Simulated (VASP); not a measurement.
**YLuO: single point with PBE**

YLuO:

```
Y Lu O
1.0
     3.48389    0.00000    0.00000
    -1.74195    3.01714    0.00000
     0.00000    0.00000    5.63967
Y Lu O
1 1 1
Direct
  0.33333 0.66667 0.25244
  0.66667 0.33333 0.77406
  0.00000 0.00000 0.00350
```

```json
{"Program": "VASP 6.6.1", "Task": "single point", "Functional": "PBE", "Potentials or basis": "VASP PAW PBE potentials, release 64 (Y_sv, Lu, O)", "Cutoff": "600 eV", "k mesh": "6 × 6 × 4", "Occupations": "gaussian, width 0.2 eV", "Spin": "no spin polarisation", "Dipole correction": "no", "Further INCAR settings": "ALGO = Normal; EDIFF = 1e-06; NBANDS = 28"}
```

```json
{"Pressure": "0.1 GPa", "Largest force": "0.062 eV/Å", "Band gap on the k mesh": "zero (bands 21 and 22 overlap by 0.80 eV)"}
```

Forces in eV/Å, atoms in the order of the input:
```
Y    0.000  0.000  0.023
Lu   0.000  0.000 -0.062
O    0.000  0.000  0.039
```

Stress tensor (GPa, compression positive):
```
0.02 0.00 0.00
0.00 0.02 0.00
0.00 0.00 0.19
```

Levels at points of the mesh, in eV from the Fermi level:
| k point | band 19 | band 20 | band 21 | band 22 | band 23 | band 24 |
| --- | --- | --- | --- | --- | --- | --- |
| (0.00, 0.00, 0.00) | -4.62 | -3.57 | 0.51 | 1.97 | 2.30 | 2.30 |
| (0.50, 0.00, 0.00) | -4.72 | -1.27 | -0.28 | -0.11 | 2.79 | 3.32 |
| (0.00, 0.00, 0.50) | -4.65 | -1.84 | -0.97 | 1.76 | 1.77 | 1.77 |
| (0.50, 0.00, 0.50) | -4.69 | -0.67 | -0.32 | -0.01 | 1.16 | 3.46 |

Wall time 71 s on 1 thread of Intel(R) Xeon(R) Processor (Emerald Rapids) (shared host), peak memory 0.24 GiB.

Caveat: spin-orbit coupling is left out, which moves the levels of the heavy elements.
